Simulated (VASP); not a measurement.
The system is HoSiI4.

```
Ho Si I
1.0
     7.25896    0.00000    0.00000
     0.00000    7.25896    0.00000
     0.00000    0.00000    4.97450
Ho Si I
1 1 4
Direct
  0.50000 0.50000 0.00000
  0.00000 0.00000 0.00000
  0.83486 0.50000 0.00000
  0.16514 0.50000 0.00000
  0.50000 0.83486 0.00000
  0.50000 0.16514 0.00000
```

The cell was generated, and may not be a known phase.

- Program: VASP 6.6.1
- Task: relaxation of cell and atoms
- Functional: PBE
- Potentials or basis: VASP PAW PBE potentials, release 64 (Ho_3, Si, I), 4f in core
- Cutoff: 500 eV
- k mesh: 3 × 3 × 3
- Occupations: gaussian, width 0.2 eV
- Spin: no spin polarisation

At the start: pressure 24.5 GPa; volume 43.69 Å³/atom.

Problem. Where does the relaxation end?

Solution. Over 12 steps the energy falls by 2015.7 meV/atom and the volume is 74.15 Å³/atom (+69.7 %); space group P4/mmm (No. 123, to 0.1 Å) before and after.

The path:
| step | energy change (eV) | largest force (eV/Å) | pressure (GPa) | volume (Å³) |
| --- | --- | --- | --- | --- |
| 1 | 0.0000 | 3.0944 | 24.52 | 262.12 |
| 2 | -9.6502 | 1.6407 | -2.28 | 573.47 |
| 3 | -11.8306 | 0.9026 | 0.10 | 410.55 |
| 4 | -11.8352 | 0.9976 | -0.40 | 422.80 |
| 5 | -11.8401 | 0.9506 | -0.16 | 416.73 |
| 6 | -11.9614 | 0.4924 | 0.23 | 414.10 |
| 7 | -11.9936 | 0.0754 | 0.63 | 411.91 |
| 8 | -12.0660 | 0.0778 | 0.22 | 427.16 |
| 9 | -12.0876 | 0.1112 | -0.02 | 439.21 |
| 10 | -12.0897 | 0.1283 | -0.10 | 443.69 |
| 11 | -12.0898 | 0.1321 | -0.11 | 444.60 |
| 12 | -12.0941 | 0.0108 | 0.04 | 444.92 |

Final structure:
```
Ho Si I
1.0
     9.52361    0.00000    0.00000
     0.00000    9.52361    0.00000
     0.00000    0.00000    4.90543
Ho Si I
1 1 4
Cartesian
  4.7618 4.7618 4.9054
  0.0000 9.5236 4.9054
  7.6432 4.7618 4.9054
  1.8805 4.7618 0.0000
  4.7618 7.6432 0.0000
  4.7618 1.8805 0.0000
```

Caveat: the k points lie up to 0.43 Å⁻¹ apart in the final cell, too coarse for converged energies and pressures of a metal; the volume moved by over 15 % at a fixed basis, so the end points are rough; an odd number of electrons without spin polarisation forces a metal; a magnetic or distorted state may lie lower; the run has no spin polarisation.

Run time: the PBE cell relaxation behind this (6 atoms in its input) took 27 min of wall time on one MPI rank of AMD EPYC 7571. Command: `mpirun -np 1 vasp_std > vasp.out`. The host was shared, so the time is rough.
